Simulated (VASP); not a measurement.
# Hf3Si2O (P6/mmm) in VASP: further runs

The runs below take Hf3Si2O through relaxation of cell and atoms, with PBE.

Everything below comes from runs of VASP 6.6.1. Logs are shortened: lines on timing, memory, paths and dates and some standing lists are left out, and cuts for length are marked.

## Step 1: The cell of the first run

Symmetry: P6/mmm, No. 191, hexagonal system. The conventional cell has a = 5.303 Å, b = 5.303 Å, c = 4.278 Å, α = 90.00°, β = 90.00°, γ = 120.00°. Hf (site symmetry mmm) has 4 Si at 2.63 Å and 4 Hf at 2.65 Å and 4 O at 3.41 Å within 3.5 Å. Si (site symmetry -6m2) has 6 Hf at 2.63 Å and 3 O at 3.06 Å and 3 Si at 3.06 Å within 3.5 Å. Within 4.0 Å of O (site symmetry 6/mmm) lie 6 Si at 3.06 Å and 12 Hf at 3.41 Å.

The cell was generated, and may not be a known phase.

## Step 2: Relaxation of cell and atoms, PBE

INCAR

```
PREC = Accurate
ENCUT = 600
EDIFF = 1E-7
ISMEAR = 0
SIGMA = 0.1
LREAL = False
LASPH = True
NELM = 60
ALGO = Normal
ISIF = 3
LWAVE = False
LCHARG = False
GGA = PE
IBRION = 2
NSW = 90
EDIFFG = -0.04
```

KPOINTS

```
regular mesh
0
Gamma
  6 6 4
```

POSCAR

```
Hf3Si2O
1.0
    5.3031502400      0.0000000000      0.0000000000
   -2.6515751200      4.5926628300      0.0000000000
    0.0000000000      0.0000000000      4.2781080600
Hf Si O
3 2 1
Direct
    0.5000000000      0.0000000000      0.5000000000
    0.0000000000      0.5000000000      0.5000000000
    0.5000000000      0.5000000000      0.5000000000
    0.3333333300      0.6666666700      0.0000000000
    0.6666666700      0.3333333300      0.0000000000
    0.0000000000      0.0000000000      0.0000000000
```

Potentials or basis: VASP PAW PBE potentials, release 64 (Hf_pv, Si, O).

On the command line:

```sh
$ cat potpaw_PBE.64/Hf_pv/POTCAR potpaw_PBE.64/Si/POTCAR potpaw_PBE.64/O/POTCAR > POTCAR
$ mpirun -np 1 vasp_std > vasp.out
```

OUTCAR:

```text
PREC = Accurate
   ENCUT = 600
   EDIFF = 1E-7
   ISMEAR = 0
   LREAL = False
   LASPH = True
   NELM = 60
   ISIF = 3
   GGA = PE
   IBRION = 2
   NSW = 90
   EDIFFG = -0.04

 ion  position               nearest neighbor table
   1  0.500  0.000  0.500-   4 2.63   5 2.63   4 2.63   5 2.63   2 2.65   3 2.65   3 2.65   2 2.65

   2  0.000  0.500  0.500-   4 2.63   5 2.63   4 2.63   5 2.63   3 2.65   3 2.65   1 2.65   1 2.65

   3  0.500  0.500  0.500-   4 2.63   5 2.63   4 2.63   5 2.63   2 2.65   2 2.65   1 2.65   1 2.65

   4  0.333  0.667  0.000-   2 2.63   2 2.63   1 2.63   1 2.63   3 2.63   3 2.63   5 3.06   5 3.06
                             5 3.06
   5  0.667  0.333  0.000-   2 2.63   2 2.63   1 2.63   1 2.63   3 2.63   3 2.63   4 3.06   4 3.06
                             4 3.06
   6  0.000  0.000  0.000-

  LATTYP: Found a hexagonal cell.
 ALAT       =     5.3031502400
 C/A-ratio  =     0.8067107033

  Lattice vectors:

 A1 = (   5.3031502400,   0.0000000000,   0.0000000000)
 A2 = (  -2.6515751200,   4.5926628300,   0.0000000000)
 A3 = (   0.0000000000,   0.0000000000,   4.2781080600)

Analysis of symmetry for initial positions (statically):
=====================================================================
 Subroutine PRICEL returns:
 Original cell was already a primitive cell.

 Routine SETGRP: Setting up the symmetry group for a
 hexagonal supercell.

 Subroutine GETGRP returns: Found 24 space group operations
 (whereof 24 operations were pure point group operations)
 out of a pool of 24 trial point group operations.

The static configuration has the point symmetry D_6h.

Analysis of symmetry for dynamics (positions and initial velocities):
=====================================================================
 Subroutine PRICEL returns:
 Original cell was already a primitive cell.

 Routine SETGRP: Setting up the symmetry group for a
 hexagonal supercell.

 Subroutine GETGRP returns: Found 24 space group operations
 (whereof 24 operations were pure point group operations)
 out of a pool of 24 trial point group operations.

The dynamic configuration has the point symmetry D_6h.

 Subroutine INISYM returns: Found 24 space group operations
 (whereof 24 operations are pure point group operations),
 and found     1 'primitive' translations

----------------------------------------------------------------------------------------

                                     Primitive cell

  volume of cell :     104.1958

  direct lattice vectors                    reciprocal lattice vectors
     5.303150240  0.000000000  0.000000000     0.188567164  0.108869303  0.000000000
    -2.651575120  4.592662830  0.000000000     0.000000000  0.217738605  0.000000000
     0.000000000  0.000000000  4.278108060     0.000000000  0.000000000  0.233748186

  length of vectors
     5.303150240  5.303150242  4.278108060     0.217738606  0.217738605  0.233748186

  position of ions in fractional coordinates (direct lattice)
     0.500000000  0.000000000  0.500000000
     1.000000000  0.500000000  0.500000000
     0.500000000  0.500000000  0.500000000
     0.333333330  0.666666670  0.000000000
     0.666666670  0.333333330  0.000000000
     0.000000000  0.000000000  0.000000000

  ion indices of the primitive-cell ions
   primitive index   ion index
                 1           1
                 2           2
                 3           3
                 4           4
                 5           5
                 6           6

----------------------------------------------------------------------------------------

 KPOINTS: regular mesh

Automatic generation of k-mesh.
 Grid dimensions read from file:
 generate k-points for:    6    6    4

 Generating k-lattice:

  Cartesian coordinates                     Fractional coordinates (reciprocal lattice)
     0.031427861  0.018144884  0.000000000     0.166666667  0.000000000  0.000000000
     0.000000000  0.036289768  0.000000000     0.000000000  0.166666667  0.000000000
     0.000000000  0.000000000  0.058437047     0.000000000  0.000000000  0.250000000

  Length of vectors
     0.036289768  0.036289768  0.058437047

  Shift w.r.t. Gamma in fractional coordinates (k-lattice)
     0.000000000  0.000000000  0.000000000

 Subroutine IBZKPT returns following result:
 ===========================================

 Found     21 irreducible k-points:

 Following reciprocal coordinates:
            Coordinates               Weight
  0.000000  0.000000  0.000000      1.000000
  0.166667  0.000000  0.000000      6.000000
  0.333333 -0.000000  0.000000      6.000000
  0.500000 -0.000000  0.000000      3.000000
  0.166667  0.166667  0.000000      6.000000
  0.333333  0.166667  0.000000     12.000000
[... 13 lines left out ...]
  0.333333  0.166667  0.500000     12.000000
  0.333333  0.333333  0.500000      2.000000
   k-points           NKPTS =     21   k-points in BZ     NKDIM =     21   number of bands    NBANDS=     26
   number of dos      NEDOS =    301   number of ions     NIONS =      6
   total plane-waves  NPLWV =  63504
   dimension x,y,z NGX =    42 NGY =   42 NGZ =   36
   dimension x,y,z NGXF=    84 NGYF=   84 NGZF=   72
   ions per type =               3   2   1
   NGX,Y,Z   is equivalent  to a cutoff of  13.17, 13.17, 13.99 a.u.
   NGXF,Y,Z  is equivalent  to a cutoff of  26.33, 26.33, 27.98 a.u.
 SYSTEM =  unknown system
   PREC   = accura    normal or accurate (medium, high low for compatibility)
   ISTART =      0    job   : 0-new  1-cont  2-samecut
   ICHARG =      2    charge: 1-file 2-atom 10-const
   ISPIN  =      1    spin polarized calculation?
   LNONCOLLINEAR =      F non collinear calculations
   LSORBIT =      F    spin-orbit coupling
   LASPH  =      T    aspherical Exc in radial PAW
   ENCUT  =  600.0 eV  44.10 Ry    6.64 a.u.  10.59 10.59  8.54*2*pi/ulx,y,z
   NELM   =     60;   NELMIN=  2; NELMDL= -5     # of ELM steps
   EDIFF  = 0.1E-06   stopping-criterion for ELM
   LREAL  =      F    real-space projection
   EDIFFG = -.4E-01   stopping-criterion for IOM
   NSW    =     90    number of steps for IOM
   IBRION =      2    ionic relax: 0-MD 1-quasi-New 2-CG
   NFREE  =      1    steps in history (QN), initial steepest desc. (CG)
   ISIF   =      3    stress and relaxation
   ISYM   =      2    0-nonsym 1-usesym 2-fastsym
   POTIM  = 0.5000    time-step for ionic-motion
   TEBEG  =    0.0;   TEEND  =   0.0 temperature during run
   PSTRESS=    0.0 pullay stress
   NELECT =      44.0000    total number of electrons
   NUPDOWN=      -1.0000    fix difference up-down
   EMIN   =  10.00;   EMAX   =-10.00  energy-range for DOS
   EFERMI =   0.00;   METHOD = LEGACY
   ISMEAR =     0;   SIGMA  =   0.10  broadening in eV -4-tet -1-fermi 0-gaus
   EFERMI_NEDOS =   21; number of points for ismear=-14 and -15
   IALGO  =     38    algorithm
   IMIX   =      4    mixing-type and parameters
     AMIX     =   0.40;   BMIX     =  1.00
     AMIX_MAG =   1.60;   BMIX_MAG =  1.00
  volume/ion in A,a.u.               =      17.37       117.19
  Fermi-wavevector in a.u.,A,eV,Ry     =   1.228219  2.320996 20.524671  1.508521
  Thomas-Fermi vector in A             =   2.363152
   LORBIT       =      0    0 simple, 1 ext, 2 COOP (PROOUT), +10 PAW based schemes
   GGA     = PE    functional components
   LHFCALC =     F    Hartree Fock is set to
   AEXX    =    0.0000 exact exchange contribution
   IVDW    =     0    specifies the selected vdW correction
   LEPSILON=     F    determine dielectric tensor
   LRPA    =     F    only Hartree local field effects (RPA)
 conjugate gradient relaxation of ions
 non-spin polarized calculation
 Gauss-broadening in eV      SIGMA  =   0.10
  energy-cutoff  :      600.00
  volume of cell :      104.20
 maximum number of plane-waves:      3509
   NGX = 21   NGY = 21   NGZ = 17

--------------------------------------- Ionic step        1  -------------------------------------------

 number of electron      44.0000005 magnetization

 Free energy of the ion-electron system (eV)
  ---------------------------------------------------
  ext. energy  EPLUGINS =         0.00000000
  ---------------------------------------------------
  free energy    TOTEN  =       -40.22837703 eV

  energy without entropy =      -40.19160507  energy(sigma->0) =      -40.20999105

------------------------ aborting loop because EDIFF is reached ----------------------------------------

  FORCE on cell =-STRESS in cart. coord.  units (eV):
  Direction    XX          YY          ZZ          XY          YZ          ZX
  --------------------------------------------------------------------------------------
  -------------------------------------------------------------------------------------
  Total       17.3416434     17.3416434     12.8313101      0.0000000     -0.0000000      0.0000000
  in kB      266.6555264    266.6555267    197.3019332      0.0000000     -0.0000000      0.0000000
  external PRESSURE =     243.5376621 kB  Pullay stress =       0.0000000 kB
[... 27 lines left out ...]
--------------------------------------- Ionic step        2  -------------------------------------------

 number of electron      43.9999984 magnetization

 E-fermi :   2.6659     XC(G=0):  -9.4507

 val. band max:        2.6648114863   @ k =   0.3333   0.1667   0.5000
 cond. band min:       2.7010472904   @ k =   0.3333   0.3333   0.0000
 fundamental gap:      0.0362358041
 Fermi energy:         2.6659422391

 k-point     1 :       0.0000    0.0000    0.0000
  band No.  band energies     occupation
      1     -28.5995      2.00000
      2     -28.5207      2.00000
      3     -28.5207      2.00000
      4     -28.3978      2.00000
      5     -28.2881      2.00000
      6     -28.2881      2.00000
[... 637 lines left out ...]
--------------------------------------- Ionic step        3  -------------------------------------------

 number of electron      44.0000002 magnetization

 E-fermi :   3.7168     XC(G=0): -10.0825

 val. band max:        3.6924984090   @ k =   0.3333   0.1667   0.5000
 cond. band min:       3.7374961835   @ k =   0.5000  -0.0000   0.0000
 fundamental gap:      0.0449977745
 Fermi energy:         3.7168037846

 k-point     1 :       0.0000    0.0000    0.0000
  band No.  band energies     occupation
      1     -27.5172      2.00000
      2     -27.1845      2.00000
      3     -27.1845      2.00000
      4     -26.9651      2.00000
      5     -26.7655      2.00000
      6     -26.7655      2.00000
[... 631 lines left out ...]
  FREE ENERGIE OF THE ION-ELECTRON SYSTEM (eV)
  ---------------------------------------------------
  free  energy   TOTEN  =       -41.8005941058 eV

  energy  without entropy=      -41.7661660669  energy(sigma->0) =      -41.78338009

[... ionic steps 4 to 8 ...]

--------------------------------------- Ionic step        9  -------------------------------------------

 number of electron      43.9999979 magnetization

------------------------ aborting loop because EDIFF is reached ----------------------------------------
[... 75 lines left out ...]
--------------------------------------- Ionic step       11  -------------------------------------------

 number of electron      43.9999980 magnetization

 Free energy of the ion-electron system (eV)
  ---------------------------------------------------
  ext. energy  EPLUGINS =         0.00000000
  ---------------------------------------------------
  free energy    TOTEN  =       -43.33608266 eV

  energy without entropy =      -43.30942371  energy(sigma->0) =      -43.32275319

 E-fermi :   3.2234     XC(G=0):  -9.8131

 val. band max:        3.2231158677   @ k =   0.5000  -0.0000   0.5000
 cond. band min:       3.2952227969   @ k =   0.1667   0.1667   0.2500
 fundamental gap:      0.0721069292
 Fermi energy:         3.2233973969

 k-point     1 :       0.0000    0.0000    0.0000
  band No.  band energies     occupation
      1     -27.8296      2.00000
      2     -27.8296      2.00000
      3     -27.7228      2.00000
      4     -27.6271      2.00000
      5     -27.5240      2.00000
      6     -27.4578      2.00000
[... 631 lines left out ...]
  FREE ENERGIE OF THE ION-ELECTRON SYSTEM (eV)
  ---------------------------------------------------
  free  energy   TOTEN  =       -43.3360826642 eV

  energy  without entropy=      -43.3094237138  energy(sigma->0) =      -43.32275319

 reached required accuracy - stopping structural energy minimisation
```

It took 6.9 min on 1 thread of Intel Xeon 6975P-C (Granite Rapids), shared host; peak memory 0.29 GiB.

What came out:

```yaml
Free_energy: -43.3361 eV
Relaxed_volume: 22.18 Å³/atom
Relaxed_cell: a = 6.415 Å, b = 6.415 Å, c = 3.734 Å, α = 90.00°, β = 90.00°, γ = 120.00°
Space_group_after_relaxing_to_0.1_Å: P6/mmm (No. 191)
Energy_gained_by_relaxing: 518.0 meV/atom
Ionic_steps: 11
Pressure_after_relaxing: -0.1 GPa
Band_gap_on_the_k_mesh: zero (bands 22 and 23 overlap by 0.91 eV)
```

Stress tensor (GPa, compression positive):
```
-0.02  0.00  0.00
 0.00 -0.02  0.00
 0.00  0.00 -0.19
```

Step by step:
```tsv
step	energy change (eV)	largest force (eV/Å)	pressure (GPa)	volume (Å³)
1	0.0000	0.0000	24.35	104.20
2	-0.8249	0.0000	-10.50	149.24
3	-1.5722	0.0000	-1.00	128.09
4	-2.0957	0.0000	-1.66	130.33
5	-3.0899	0.0000	0.17	133.54
6	-3.0908	0.0000	-0.72	133.37
7	-3.1072	0.0000	-0.34	133.48
8	-3.1067	0.0000	-0.23	133.50
9	-3.1074	0.0000	0.29	132.64
10	-3.1076	0.0000	0.13	132.90
11	-3.1077	0.0000	-0.07	133.07
```

Final structure:
```
Hf Si O
1.0
     6.41462    0.00000    0.00000
    -3.20731    5.55522    0.00000
     0.00000    0.00000    3.73442
Hf Si O
3 2 1
Cartesian
  0.0000 5.5552 1.8672
  -1.6037 2.7776 1.8672
  1.6037 2.7776 1.8672
  0.0000 3.7035 0.0000
  3.2073 1.8517 0.0000
  -3.2073 5.5552 3.7344
```

Caveat: the k points lie up to 0.42 Å⁻¹ apart in the final cell, too coarse for converged energies and pressures of a metal; the volume moved by over 15 % at a fixed basis, so the end points are rough; spin-orbit coupling is left out, which moves the levels of the heavy elements.

## Step 3: Relaxation of cell and atoms, PBE

This run uses another cell than the first one, of 22.34 Å³/atom.

INCAR

```
SYSTEM = Hf3Si2O
PREC = Accurate
ENCUT = 600
EDIFF = 1E-6
ISMEAR = 0
SIGMA = 0.1
LREAL = .FALSE.
LASPH = .TRUE.
NELM = 80
ALGO = Normal
ISIF = 3
LWAVE = .FALSE.
LCHARG = .FALSE.
GGA = PE
IBRION = 2
NSW = 100
EDIFFG = -0.01
```

KPOINTS

```
Automatic mesh
0
G
  6 6 10
  0 0 0
```

POSCAR

```
Hf3Si2O
1.0
    6.4517447721      0.0000000000      0.0000000000
   -3.2258723860      5.5873748713      0.0000000000
    0.0000000000      0.0000000000      3.7179562061
Hf Si O
3 2 1
Direct
    0.5000000000      0.0000000000      0.5000000000
    0.0000000000      0.5000000000      0.5000000000
    0.5000000000      0.5000000000      0.5000000000
    0.3333333333      0.6666666667      0.0000000000
    0.6666666667      0.3333333333      0.0000000000
    0.0000000000      0.0000000000      0.0000000000
```

Potentials or basis: VASP PAW PBE potentials, release 64 (Hf_pv, Si, O).

On the command line:

```sh
$ cat potpaw_PBE.64/Hf_pv/POTCAR potpaw_PBE.64/Si/POTCAR potpaw_PBE.64/O/POTCAR > POTCAR
$ mpirun -np 1 vasp_std > vasp.out
```

OUTCAR:

```text
SYSTEM = Hf3Si2O
   PREC = Accurate
   ENCUT = 600
   EDIFF = 1E-6
   ISMEAR = 0
   LREAL = .FALSE.
   LASPH = .TRUE.
   NELM = 80
   ISIF = 3
   GGA = PE
   IBRION = 2
   NSW = 100
   EDIFFG = -0.01

 ion  position               nearest neighbor table
   1  0.500  0.000  0.500-   4 2.63   5 2.63   4 2.63   5 2.63   3 3.23   3 3.23   2 3.23   2 3.23

   2  0.000  0.500  0.500-   4 2.63   5 2.63   4 2.63   5 2.63   1 3.23   1 3.23   3 3.23   3 3.23

   3  0.500  0.500  0.500-   4 2.63   5 2.63   4 2.63   5 2.63   1 3.23   1 3.23   2 3.23   2 3.23

   4  0.333  0.667  0.000-   1 2.63   1 2.63   2 2.63   2 2.63   3 2.63   3 2.63
   5  0.667  0.333  0.000-   1 2.63   1 2.63   2 2.63   2 2.63   3 2.63   3 2.63
   6  0.000  0.000  0.000-

  LATTYP: Found a hexagonal cell.
 ALAT       =     6.4517447721
 C/A-ratio  =     0.5762714331

[... 269 lines left out ...]

 number of electron      43.9999995 magnetization

 Free energy of the ion-electron system (eV)
  ---------------------------------------------------
  ext. energy  EPLUGINS =         0.00000000
  ---------------------------------------------------
  free energy    TOTEN  =       -43.35340937 eV

  energy without entropy =      -43.33116705  energy(sigma->0) =      -43.34228821

 E-fermi :   3.2017     XC(G=0):  -9.7881

 val. band max:        3.1921972882   @ k =   0.5000   0.0000   0.5000
 cond. band min:       3.2072437470   @ k =   0.3333   0.3333   0.5000
 fundamental gap:      0.0150464588
 Fermi energy:         3.2017300835

 k-point     1 :       0.0000    0.0000    0.0000
  band No.  band energies     occupation
      1     -27.8548      2.00000
      2     -27.8548      2.00000
      3     -27.7256      2.00000
      4     -27.6628      2.00000
      5     -27.5406      2.00000
      6     -27.4778      2.00000
[... 685 lines left out ...]
     25       4.4889      0.00000
     26       4.8873      0.00000

 [... further k-points ...]
[... 5 lines left out ...]
  --------------------------------------------------------------------------------------
  -------------------------------------------------------------------------------------
  Total       -0.0180934     -0.0180934      0.0397142     -0.0000000      0.0000000      0.0000000
  in kB       -0.2169495     -0.2169495      0.4761934     -0.0000000      0.0000000      0.0000000
  external PRESSURE =       0.0140981 kB  Pullay stress =       0.0000000 kB
[... 21 lines left out ...]
  FREE ENERGIE OF THE ION-ELECTRON SYSTEM (eV)
  ---------------------------------------------------
  free  energy   TOTEN  =       -43.3534093653 eV

  energy  without entropy=      -43.3311670523  energy(sigma->0) =      -43.34228821

 reached required accuracy - stopping structural energy minimisation
```

OSZICAR:

```text
N       E                     dE             d eps       ncg     rms          rms(c)
DAV:   1     0.202085586260E+03    0.20209E+03   -0.24522E+04  2192   0.171E+03
DAV:   2    -0.317247530936E+02   -0.23381E+03   -0.22946E+03  2604   0.360E+02
DAV:   3    -0.498172588713E+02   -0.18093E+02   -0.17647E+02  2906   0.632E+01
[... 39 lines left out ...]
DAV:   5    -0.433534201478E+02    0.34567E-04   -0.43194E-04  2738   0.861E-02    0.426E-02
DAV:   6    -0.433534153020E+02    0.48458E-05   -0.57857E-05  2644   0.251E-02    0.360E-02
DAV:   7    -0.433534106414E+02    0.46606E-05   -0.92059E-06  2292   0.118E-02    0.177E-02
DAV:   8    -0.433534094676E+02    0.11738E-05   -0.27715E-06  1696   0.578E-03    0.472E-03
DAV:   9    -0.433534093653E+02    0.10230E-06   -0.21735E-07  1206   0.270E-03
   3 F= -.43353409E+02 E0= -.43342288E+02  d E =-.365987E-03
```

Run time: 5.2 min. Hardware: 1 thread of Intel Xeon 6975P-C (Granite Rapids), shared host; peak memory 0.41 GiB.

Results:

```yaml
Free_energy: -43.3534 eV
Relaxed_volume: 22.27 Å³/atom
Relaxed_cell: a = 6.446 Å, b = 6.446 Å, c = 3.714 Å, α = 90.00°, β = 90.00°, γ = 120.00°
Space_group_after_relaxing_to_0.1_Å: P6/mmm (No. 191)
Energy_gained_by_relaxing: 0.1 meV/atom
Ionic_steps: 3
Pressure_after_relaxing: 0.0 GPa
Band_gap_on_the_k_mesh: zero (bands 22 and 23 overlap by 0.82 eV)
```

Step by step:
| step | energy change (eV) | largest force (eV/Å) | pressure (GPa) | volume (Å³) |
| --- | --- | --- | --- | --- |
| 1 | 0.0000 | 0.0000 | -0.30 | 134.03 |
| 2 | 0.0000 | 0.0000 | 0.27 | 133.23 |
| 3 | -0.0004 | 0.0000 | 0.00 | 133.62 |

Final structure:
```
Hf Si O
1.0
     6.44562    0.00000    0.00000
    -3.22281    5.58207    0.00000
     0.00000    0.00000    3.71375
Hf Si O
3 2 1
Direct
  0.50000 0.00000 0.50000
  0.00000 0.50000 0.50000
  0.50000 0.50000 0.50000
  0.33333 0.66667 0.00000
  0.66667 0.33333 0.00000
  0.00000 0.00000 0.00000
```

Caveat: spin-orbit coupling is left out, which moves the levels of the heavy elements.

The gap in the log of VASP goes by the Fermi energy; the results here count the filled bands.